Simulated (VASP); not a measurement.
# KCl (P6_3/mmc) in VASP: further runs

The runs below take KCl through single point, with PBE.

Program: VASP 6.6.1. These are calculated values, not measurements. Logs are shortened: lines on timing, memory, paths and dates and some standing lists are left out, and cuts for length are marked.

## (1) The cell of the first run

Symmetry: P6_3/mmc, No. 194, hexagonal system. Conventional cell: a = 4.340 Å, b = 4.340 Å, c = 7.636 Å, α = 90.00°, β = 90.00°, γ = 120.00°. K (site symmetry -3m) has 6 Cl at 3.15 Å and 2 K at 3.82 Å within 4.1 Å. Cl (site symmetry -6m2) has 6 K at 3.15 Å within 4.1 Å.

## (2) Single point, PBE

The input, INCAR:

```
PREC = Accurate
ENCUT = 500
EDIFF = 1E-6
ISMEAR = 0
SIGMA = 0.01
LREAL = F
LASPH = T
NELM = 120
ALGO = Normal
ISIF = 2
LWAVE = F
LCHARG = F
GGA = PE
NBANDS = 24
GGA_COMPAT = F
```

The input, KPOINTS:

```
Automatic mesh
0
Gamma
  3 3 3
```

The input, POSCAR:

```
KCl
1.0
    4.3400788661      0.0000000000      0.0000000000
   -2.1700394331      3.7586185525      0.0000000000
    0.0000000000      0.0000000000      7.6359739997
K Cl
2 2
Direct
    0.0000000000      0.0000000000      0.0000000000
    0.0000000000      0.0000000000      0.5000000000
    0.3333333333      0.6666666667      0.2500000000
    0.6666666667      0.3333333333      0.7500000000
```

Potentials or basis: VASP PAW PBE potentials, release 64 (K_sv, Cl).

Launch:

```console
$ cat potpaw_PBE.64/K_sv/POTCAR potpaw_PBE.64/Cl/POTCAR > POTCAR
$ mpirun -np 1 vasp_std > vasp.out
```

OUTCAR:

```text
PREC = Accurate
   ENCUT = 500
   EDIFF = 1E-6
   ISMEAR = 0
   LREAL = F
   LASPH = T
   NELM = 120
   ISIF = 2
   GGA = PE

 ion  position               nearest neighbor table
   1  0.000  0.000  0.000-   3 3.15   4 3.15   4 3.15   3 3.15   4 3.15   3 3.15
   2  0.000  0.000  0.500-   3 3.15   4 3.15   4 3.15   3 3.15   4 3.15   3 3.15
   3  0.333  0.667  0.250-   1 3.15   2 3.15   1 3.15   2 3.15   1 3.15   2 3.15
   4  0.667  0.333  0.750-   1 3.15   2 3.15   1 3.15   2 3.15   1 3.15   2 3.15

  LATTYP: Found a hexagonal cell.
 ALAT       =     4.3400788661
 C/A-ratio  =     1.7594090419

  Lattice vectors:

 A1 = (   4.3400788661,   0.0000000000,   0.0000000000)
 A2 = (  -2.1700394331,   3.7586185525,   0.0000000000)
 A3 = (   0.0000000000,   0.0000000000,   7.6359739997)

Analysis of symmetry for initial positions (statically):
=====================================================================
 Subroutine PRICEL returns:
 Original cell was already a primitive cell.

 Routine SETGRP: Setting up the symmetry group for a
 hexagonal supercell.

 Subroutine GETGRP returns: Found 24 space group operations
 (whereof 12 operations were pure point group operations)
 out of a pool of 24 trial point group operations.

The static configuration has the point symmetry D_3d.
 The point group associated with its full space group is D_6h.

Analysis of symmetry for dynamics (positions and initial velocities):
=====================================================================
 Subroutine PRICEL returns:
 Original cell was already a primitive cell.

 Routine SETGRP: Setting up the symmetry group for a
 hexagonal supercell.

 Subroutine GETGRP returns: Found 24 space group operations
 (whereof 12 operations were pure point group operations)
 out of a pool of 24 trial point group operations.

The dynamic configuration has the point symmetry D_3d.
 The point group associated with its full space group is D_6h.

 Subroutine INISYM returns: Found 24 space group operations
 (whereof 12 operations are pure point group operations),
 and found     1 'primitive' translations

----------------------------------------------------------------------------------------

                                     Primitive cell

[... 71 lines left out ...]
   LSORBIT =      F    spin-orbit coupling
   LASPH  =      T    aspherical Exc in radial PAW
   ENCUT  =  500.0 eV  36.75 Ry    6.06 a.u.   7.91  7.91 13.92*2*pi/ulx,y,z
   NELM   =    120;   NELMIN=  2; NELMDL= -5     # of ELM steps
   EDIFF  = 0.1E-05   stopping-criterion for ELM
   LREAL  =      F    real-space projection
   EDIFFG = 0.1E-04   stopping-criterion for IOM
   NSW    =      0    number of steps for IOM
   IBRION =     -1    ionic relax: 0-MD 1-quasi-New 2-CG
   NFREE  =      0    steps in history (QN), initial steepest desc. (CG)
   ISIF   =      2    stress and relaxation
   ISYM   =      2    0-nonsym 1-usesym 2-fastsym
   POTIM  = 0.5000    time-step for ionic-motion
   TEBEG  =    0.0;   TEEND  =   0.0 temperature during run
   PSTRESS=    0.0 pullay stress
   NELECT =      32.0000    total number of electrons
   NUPDOWN=      -1.0000    fix difference up-down
   EMIN   =  10.00;   EMAX   =-10.00  energy-range for DOS
   EFERMI =   0.00;   METHOD = LEGACY
   ISMEAR =     0;   SIGMA  =   0.01  broadening in eV -4-tet -1-fermi 0-gaus
   EFERMI_NEDOS =   21; number of points for ismear=-14 and -15
   IALGO  =     38    algorithm
   IMIX   =      4    mixing-type and parameters
     AMIX     =   0.40;   BMIX     =  1.00
     AMIX_MAG =   1.60;   BMIX_MAG =  1.00
  volume/ion in A,a.u.               =      31.14       210.15
  Fermi-wavevector in a.u.,A,eV,Ry     =   1.040706  1.966649 14.736048  1.083069
  Thomas-Fermi vector in A             =   2.175294
   LORBIT       =      0    0 simple, 1 ext, 2 COOP (PROOUT), +10 PAW based schemes
   GGA     = PE    functional components
   LHFCALC =     F    Hartree Fock is set to
   AEXX    =    0.0000 exact exchange contribution
   IVDW    =     0    specifies the selected vdW correction
   LEPSILON=     F    determine dielectric tensor
   LRPA    =     F    only Hartree local field effects (RPA)
 non-spin polarized calculation
 Gauss-broadening in eV      SIGMA  =   0.01
  energy-cutoff  :      500.00
  volume of cell :      124.56
 maximum number of plane-waves:      3198
 NGX is ok and might be reduce to    32

 number of electron      32.0000002 magnetization

 Free energy of the ion-electron system (eV)
  ---------------------------------------------------
  ext. energy  EPLUGINS =         0.00000000
  ---------------------------------------------------
  free energy    TOTEN  =       -13.48845798 eV

  energy without entropy =      -13.48845798  energy(sigma->0) =      -13.48845798

 E-fermi :  -1.7212     XC(G=0):  -7.5373

 val. band max:       -1.7669168630   @ k =   0.0000   0.0000   0.0000
 cond. band min:       3.3556292895   @ k =   0.0000   0.0000   0.0000
 fundamental gap:      5.1225461525
 Fermi energy:        -1.7211814336

 k-point     1 :       0.0000    0.0000    0.0000
  band No.  band energies     occupation
      1     -29.1393      2.00000
      2     -29.1181      2.00000
      3     -14.1957      2.00000
      4     -13.9405      2.00000
      5     -12.6005      2.00000
      6     -12.6005      2.00000
[... 151 lines left out ...]
     23       8.1701      0.00000
     24       8.2904      0.00000

------------------------ aborting loop because EDIFF is reached ----------------------------------------

  FORCE on cell =-STRESS in cart. coord.  units (eV):
  Direction    XX          YY          ZZ          XY          YZ          ZX
  --------------------------------------------------------------------------------------
  -------------------------------------------------------------------------------------
  Total        0.6375958      0.6375958      0.6402999     -0.0000000      0.0000000     -0.0000000
  in kB        8.2009787      8.2009787      8.2357610     -0.0000000      0.0000000     -0.0000000
  external PRESSURE =       8.2125728 kB  Pullay stress =       0.0000000 kB

 VOLUME and BASIS-vectors are now :
 -----------------------------------------------------------------------------
  energy-cutoff  :      500.00
  volume of cell :      124.56
      direct lattice vectors                 reciprocal lattice vectors
     4.340078866  0.000000000  0.000000000     0.230410560  0.133027599  0.000000000
    -2.170039433  3.758618553  0.000000000     0.000000000  0.266055197  0.000000000
     0.000000000  0.000000000  7.635974000     0.000000000  0.000000000  0.130959063

 POSITION                                       TOTAL-FORCE (eV/Angst)
 -----------------------------------------------------------------------------------
      0.00000      0.00000      0.00000        -0.000000      0.000000      0.000000
      0.00000      0.00000      3.81799        -0.000000      0.000000      0.000000
     -0.00000      2.50575      1.90899        -0.000000     -0.000000     -0.000000
      2.17004      1.25287      5.72698         0.000000      0.000000      0.000000
 -----------------------------------------------------------------------------------
    total drift:                                0.000000     -0.000000      0.000000

  FREE ENERGIE OF THE ION-ELECTRON SYSTEM (eV)
  ---------------------------------------------------
  free  energy   TOTEN  =       -13.4884579756 eV

  energy  without entropy=      -13.4884579756  energy(sigma->0) =      -13.48845798
```

OSZICAR:

```text
N       E                     dE             d eps       ncg     rms          rms(c)
DAV:   1     0.232383720826E+03    0.23238E+03   -0.14311E+04   288   0.116E+03
DAV:   2     0.395278251334E+01   -0.22843E+03   -0.21245E+03   368   0.301E+02
DAV:   3    -0.137054915949E+02   -0.17658E+02   -0.17590E+02   480   0.744E+01
DAV:   4    -0.140757629758E+02   -0.37027E+00   -0.36984E+00   408   0.107E+01
DAV:   5    -0.140901249645E+02   -0.14362E-01   -0.14361E-01   432   0.163E+00    0.471E+00
DAV:   6    -0.134942579776E+02    0.59587E+00   -0.11061E+00   344   0.416E+00    0.384E+00
DAV:   7    -0.134592931516E+02    0.34965E-01   -0.29939E-01   336   0.231E+00    0.240E+00
DAV:   8    -0.134865747604E+02   -0.27282E-01   -0.64003E-02   376   0.137E+00    0.428E-01
DAV:   9    -0.134865303761E+02    0.44384E-04   -0.54421E-03   376   0.332E-01    0.147E-01
DAV:  10    -0.134884170498E+02   -0.18867E-02   -0.20728E-03   288   0.262E-01    0.186E-02
DAV:  11    -0.134884401386E+02   -0.23089E-04   -0.61464E-05   480   0.338E-02    0.105E-02
DAV:  12    -0.134884577834E+02   -0.17645E-04   -0.25013E-05   312   0.256E-02    0.634E-03
DAV:  13    -0.134884579756E+02   -0.19217E-06   -0.18447E-06   320   0.751E-03
   1 F= -.13488458E+02 E0= -.13488458E+02  d E =-.344195E-12
```

It took 38 s on 1 thread of Intel Xeon 8259CL, shared host; peak memory 0.23 GiB.

What came out:

```yaml
Free_energy: -13.4885 eV
Pressure: 0.8 GPa
Band_gap_on_the_k_mesh: 5.12 eV
```

Levels at points of the mesh, in eV from the valence-band top:
```tsv
k point	band 12	band 13	band 14	band 15	band 16	band 17	band 18	band 19	band 20	band 21
(0.00, 0.00, 0.00)	-0.27	-0.27	-0.15	0.00	0.00	5.12	7.34	7.57	8.59	8.64
```

Caveat: the k points lie up to 0.56 Å⁻¹ apart.

## (3) Single point, PBE

The input, INCAR:

```
SYSTEM = KCl
PREC = Accurate
ENCUT = 500
EDIFF = 1E-6
ISMEAR = 0
SIGMA = 0.01
LREAL = .False.
LASPH = .True.
NELM = 120
ALGO = Normal
ISIF = 2
LWAVE = .False.
LCHARG = .False.
GGA = PE
NBANDS = 24
GGA_COMPAT = .False.
```

The input, KPOINTS:

```
regular mesh
0
Gamma
  8 8 1
  0 0 0
```

POSCAR is that of step 2.

Potentials or basis: VASP PAW PBE potentials, release 64 (K_sv, Cl).

Launch:

```console
$ cat potpaw_PBE.64/K_sv/POTCAR potpaw_PBE.64/Cl/POTCAR > POTCAR
$ mpirun -np 1 vasp_std > vasp.out
```

Wall time 50 s (1 thread of Intel Xeon 8259CL, shared host); peak memory 0.23 GiB.

The run converged. Its results:

```
Free energy            : -13.4964 eV
Pressure               : 0.8 GPa
Band gap on the k mesh : 5.13 eV
```

Levels at points of the mesh, in eV from the valence-band top:
| k point | band 13 | band 14 | band 15 | band 16 | band 17 | band 18 | band 19 | band 20 |
| --- | --- | --- | --- | --- | --- | --- | --- | --- |
| (0.00, 0.00, 0.00) | -0.27 | -0.15 | 0.00 | 0.00 | 5.13 | 7.35 | 7.57 | 8.59 |
| (0.50, 0.00, 0.00) | -0.54 | -0.44 | -0.34 | -0.21 | 6.78 | 7.79 | 7.81 | 8.42 |

Caveat: the k points lie up to 0.82 Å⁻¹ apart. A k mesh can miss the band edges.
